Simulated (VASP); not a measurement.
# Mo (P6_3/mmc) in VASP: notebook

Mo is run at these levels: RPBE, PBE; tasks: relaxation of shape and atoms at fixed volume, relaxation of cell and atoms.

Everything below comes from runs of VASP 6.6.1. Logs are shortened: lines on timing, memory, paths and dates and some standing lists are left out, and cuts for length are marked.

**1. The cell of the first run**

It takes space group P6_3/mmc (No. 194, hexagonal). Conventional cell: a = 2.643 Å, b = 2.643 Å, c = 4.688 Å, α = 90.00°, β = 90.00°, γ = 120.00°. Mo (site symmetry -6m2) has 12 Mo at 2.64 to 2.80 Å within 3.5 Å.

This isn't the form of Mo at room conditions, which is bcc.

**2. Relaxation of shape and atoms at fixed volume, RPBE**

The input, INCAR:

```
PREC = Accurate
ENCUT = 600
EDIFF = 1E-6
ISMEAR = -1
SIGMA = 0.08
LREAL = False
LASPH = True
NELM = 80
ALGO = Normal
ISIF = 4
LWAVE = False
LCHARG = False
GGA = RP
IBRION = 2
NSW = 50
EDIFFG = -0.005
```

The input, KPOINTS:

```
regular mesh
0
Gamma
  15 15 8
```

The input, POSCAR:

```
Mo
1.0
    2.6430082734      0.0000000000      0.0000000000
   -1.3215041367      2.2889123072      0.0000000000
    0.0000000000      0.0000000000      4.6878080023
Mo
2
Direct
    0.3333333333      0.6666666667      0.2500000000
    0.6666666667      0.3333333333      0.7500000000
```

Potentials or basis: VASP PAW PBE potentials, release 64 (Mo_sv).

Run with:

```sh
$ cat potpaw_PBE.64/Mo_sv/POTCAR > POTCAR
$ mpirun -np 1 vasp_std > vasp.out
```

OUTCAR:

```text
PREC = Accurate
   ENCUT = 600
   EDIFF = 1E-6
   ISMEAR = -1
   LREAL = False
   LASPH = True
   NELM = 80
   ISIF = 4
   GGA = RP
   IBRION = 2
   NSW = 50
   EDIFFG = -0.005

 ion  position               nearest neighbor table
   1  0.333  0.667  0.250-   2 2.80   2 2.80   2 2.80   2 2.80   2 2.80   2 2.80
   2  0.667  0.333  0.750-   1 2.80   1 2.80   1 2.80   1 2.80   1 2.80   1 2.80

  LATTYP: Found a hexagonal cell.
 ALAT       =     2.6430082734
 C/A-ratio  =     1.7736637639

  Lattice vectors:

 A1 = (   2.6430082734,   0.0000000000,   0.0000000000)
 A2 = (  -1.3215041367,   2.2889123072,   0.0000000000)
 A3 = (   0.0000000000,   0.0000000000,   4.6878080023)

Analysis of symmetry for initial positions (statically):
=====================================================================
 Subroutine PRICEL returns:
 Original cell was already a primitive cell.

 Routine SETGRP: Setting up the symmetry group for a
 hexagonal supercell.

 Subroutine GETGRP returns: Found 24 space group operations
 (whereof 12 operations were pure point group operations)
 out of a pool of 24 trial point group operations.

The static configuration has the point symmetry D_3d.
 The point group associated with its full space group is D_6h.

Analysis of symmetry for dynamics (positions and initial velocities):
=====================================================================
 Subroutine PRICEL returns:
 Original cell was already a primitive cell.

 Routine SETGRP: Setting up the symmetry group for a
 hexagonal supercell.

 Subroutine GETGRP returns: Found 24 space group operations
 (whereof 12 operations were pure point group operations)
 out of a pool of 24 trial point group operations.

The dynamic configuration has the point symmetry D_3d.
 The point group associated with its full space group is D_6h.

 Subroutine INISYM returns: Found 24 space group operations
 (whereof 12 operations are pure point group operations),
 and found     1 'primitive' translations

----------------------------------------------------------------------------------------

                                     Primitive cell

  volume of cell :      28.3594

  direct lattice vectors                    reciprocal lattice vectors
     2.643008273  0.000000000  0.000000000     0.378356742  0.218444367  0.000000000
    -1.321504137  2.288912307  0.000000000     0.000000000  0.436888734  0.000000000
     0.000000000  0.000000000  4.687808002     0.000000000  0.000000000  0.213319317

  length of vectors
     2.643008273  2.643008273  4.687808002     0.436888734  0.436888734  0.213319317

  position of ions in fractional coordinates (direct lattice)
     0.333333333  0.666666667  0.250000000
     0.666666667  0.333333333  0.750000000

  ion indices of the primitive-cell ions
   primitive index   ion index
                 1           1
                 2           2

----------------------------------------------------------------------------------------

 KPOINTS: regular mesh

Automatic generation of k-mesh.
 Grid dimensions read from file:
 generate k-points for:   15   15    8

 Generating k-lattice:

  Cartesian coordinates                     Fractional coordinates (reciprocal lattice)
     0.025223783  0.014562958  0.000000000     0.066666667  0.000000000  0.000000000
     0.000000000  0.029125916  0.000000000     0.000000000  0.066666667  0.000000000
     0.000000000  0.000000000  0.026664915     0.000000000  0.000000000  0.125000000

  Length of vectors
     0.029125916  0.029125916  0.026664915

  Shift w.r.t. Gamma in fractional coordinates (k-lattice)
     0.000000000  0.000000000  0.000000000

 Subroutine IBZKPT returns following result:
 ===========================================

 Found    135 irreducible k-points:

 Following reciprocal coordinates:
            Coordinates               Weight
  0.000000  0.000000  0.000000      1.000000
  0.066667  0.000000  0.000000      6.000000
  0.133333  0.000000  0.000000      6.000000
  0.200000  0.000000  0.000000      6.000000
  0.266667  0.000000  0.000000      6.000000
  0.333333  0.000000  0.000000      6.000000
[... 16 lines left out ...]
  0.333333  0.200000  0.000000     12.000000
  0.400000  0.200000  0.000000      6.000000
 [... further k-points ...]
   k-points           NKPTS =    135   k-points in BZ     NKDIM =    135   number of bands    NBANDS=     18
   number of dos      NEDOS =    301   number of ions     NIONS =      2
   total plane-waves  NPLWV =  23040
   dimension x,y,z NGX =    24 NGY =   24 NGZ =   40
   dimension x,y,z NGXF=    48 NGYF=   48 NGZF=   80
   ions per type =               2
   NGX,Y,Z   is equivalent  to a cutoff of  15.10, 15.10, 14.19 a.u.
   NGXF,Y,Z  is equivalent  to a cutoff of  30.19, 30.19, 28.37 a.u.
 SYSTEM =  unknown system
   PREC   = accura    normal or accurate (medium, high low for compatibility)
   ISTART =      0    job   : 0-new  1-cont  2-samecut
   ICHARG =      2    charge: 1-file 2-atom 10-const
   ISPIN  =      1    spin polarized calculation?
   LNONCOLLINEAR =      F non collinear calculations
   LSORBIT =      F    spin-orbit coupling
   LASPH  =      T    aspherical Exc in radial PAW
   ENCUT  =  600.0 eV  44.10 Ry    6.64 a.u.   5.28  5.28  9.36*2*pi/ulx,y,z
   NELM   =     80;   NELMIN=  2; NELMDL= -5     # of ELM steps
   EDIFF  = 0.1E-05   stopping-criterion for ELM
   LREAL  =      F    real-space projection
   EDIFFG = -.5E-02   stopping-criterion for IOM
   NSW    =     50    number of steps for IOM
   IBRION =      2    ionic relax: 0-MD 1-quasi-New 2-CG
   NFREE  =      1    steps in history (QN), initial steepest desc. (CG)
   ISIF   =      4    stress and relaxation
   ISYM   =      2    0-nonsym 1-usesym 2-fastsym
   POTIM  = 0.5000    time-step for ionic-motion
   TEBEG  =    0.0;   TEEND  =   0.0 temperature during run
   PSTRESS=    0.0 pullay stress
   NELECT =      28.0000    total number of electrons
   NUPDOWN=      -1.0000    fix difference up-down
   EMIN   =  10.00;   EMAX   =-10.00  energy-range for DOS
   EFERMI =   0.00;   METHOD = LEGACY
   ISMEAR =    -1;   SIGMA  =   0.08  broadening in eV -4-tet -1-fermi 0-gaus
   EFERMI_NEDOS =   21; number of points for ismear=-14 and -15
   IALGO  =     38    algorithm
   IMIX   =      4    mixing-type and parameters
     AMIX     =   0.40;   BMIX     =  1.00
     AMIX_MAG =   1.60;   BMIX_MAG =  1.00
  volume/ion in A,a.u.               =      14.18        95.69
  Fermi-wavevector in a.u.,A,eV,Ry     =   1.630153  3.080542 36.156102  2.657399
  Thomas-Fermi vector in A             =   2.722501
   LORBIT       =      0    0 simple, 1 ext, 2 COOP (PROOUT), +10 PAW based schemes
   GGA     = RP    functional components
   LHFCALC =     F    Hartree Fock is set to
   AEXX    =    0.0000 exact exchange contribution
   IVDW    =     0    specifies the selected vdW correction
   LEPSILON=     F    determine dielectric tensor
   LRPA    =     F    only Hartree local field effects (RPA)
 conjugate gradient relaxation of ions
 non-spin polarized calculation
  energy-cutoff  :      600.00
  volume of cell :       28.36
 maximum number of plane-waves:       960
 NGX is ok and might be reduce to    24

--------------------------------------- Ionic step        1  -------------------------------------------

 number of electron      28.0000000 magnetization

 Free energy of the ion-electron system (eV)
  ---------------------------------------------------
  ext. energy  EPLUGINS =         0.00000000
  ---------------------------------------------------
  free energy    TOTEN  =       -19.34975134 eV

  energy without entropy =      -19.30086367  energy(sigma->0) =      -19.32530751

------------------------ aborting loop because EDIFF is reached ----------------------------------------

  FORCE on cell =-STRESS in cart. coord.  units (eV):
  Direction    XX          YY          ZZ          XY          YZ          ZX
  --------------------------------------------------------------------------------------
  -------------------------------------------------------------------------------------
  Total        8.2352756      8.2352756      6.9331031      0.0000000     -0.0000000     -0.0000000
  in kB      465.2551908    465.2551908    391.6884322      0.0000000     -0.0000000     -0.0000000
  external PRESSURE =     440.7329379 kB  Pullay stress =       0.0000000 kB
[... 57 lines left out ...]
  energy  without entropy=      -19.3022192015  energy(sigma->0) =      -19.33009860

--------------------------------------- Ionic step        3  -------------------------------------------

 number of electron      27.9999999 magnetization

 Free energy of the ion-electron system (eV)
  ---------------------------------------------------
  ext. energy  EPLUGINS =         0.00000000
  ---------------------------------------------------
  free energy    TOTEN  =       -19.35898605 eV

  energy without entropy =      -19.30577897  energy(sigma->0) =      -19.33238251

 E-fermi :  13.9334     XC(G=0): -13.8645

 val. band max:       13.9320339440   @ k =   0.3333   0.0000   0.1250
 cond. band min:      13.9387864926   @ k =   0.2000   0.2000   0.3750
 fundamental gap:      0.0067525485
 Fermi energy:        13.9333957969

 k-point     1 :       0.0000    0.0000    0.0000
  band No.  band energies     occupation
      1     -46.8933      2.00000
      2     -46.6012      2.00000
      3     -21.7411      2.00000
      4     -20.0651      2.00000
      5     -20.0052      2.00000
      6     -20.0052      2.00000
[... 10 lines left out ...]
     17      15.3946      0.00000
     18      15.3946      0.00000
[... 466 lines left out ...]
      2     -46.3906      2.00000
      3     -21.5650      2.00000
      4     -21.3260      2.00000
      5     -20.8453      2.00000
      6     -20.7909      2.00000
[... 10 lines left out ...]
     17      17.4770      0.00000
     18      18.0153      0.00000

 [... further k-points ...]

------------------------ aborting loop because EDIFF is reached ----------------------------------------

  FORCE on cell =-STRESS in cart. coord.  units (eV):
  Direction    XX          YY          ZZ          XY          YZ          ZX
  --------------------------------------------------------------------------------------
  -------------------------------------------------------------------------------------
  Total        7.6534981      7.6534981      7.6540073      0.0000000      0.0000000     -0.0000000
  in kB      432.3874362    432.3874362    432.4162063      0.0000000      0.0000000     -0.0000000
  external PRESSURE =     432.3970263 kB  Pullay stress =       0.0000000 kB
[... 17 lines left out ...]
  FREE ENERGIE OF THE ION-ELECTRON SYSTEM (eV)
  ---------------------------------------------------
  free  energy   TOTEN  =       -19.3589860511 eV

  energy  without entropy=      -19.3057789718  energy(sigma->0) =      -19.33238251

 reached required accuracy - stopping structural energy minimisation
```

It took 49 s on 1 thread of Intel Xeon 8481C, shared host; peak memory 0.21 GiB.

What came out:

```
Free energy               : -19.3590 eV
Energy gained by relaxing : 4.6 meV/atom
Ionic steps               : 3
Pressure after relaxing   : 43.2 GPa
Band gap on the k mesh    : zero (bands 14 and 15 overlap by 2.26 eV)
```

The path:
```
step  energy change (eV)  largest force (eV/Å)  pressure (GPa)  volume (Å³)
   1              0.0000                0.0000           44.07        28.36
   2             -0.0082                0.0000           42.95        28.36
   3             -0.0092                0.0000           43.24        28.36
```

Final structure:
```yaml
crystal:
  lattice:
    - [2.66340, 0.00000, 0.00000]
    - [-1.33170, 2.30657, 0.00000]
    - [0.00000, 0.00000, 4.61631]
  atoms:
    - { symbol: Mo, position: [0.33333, 0.66667, 0.25000] }
    - { symbol: Mo, position: [0.66667, 0.33333, 0.75000] }
```

Caveat: the PAW data sets were made with another functional, which shifts forces and pressure a little.

(Continued in part 2 of 2.)

The gap in the log of VASP goes by the Fermi energy; the results here count the filled bands.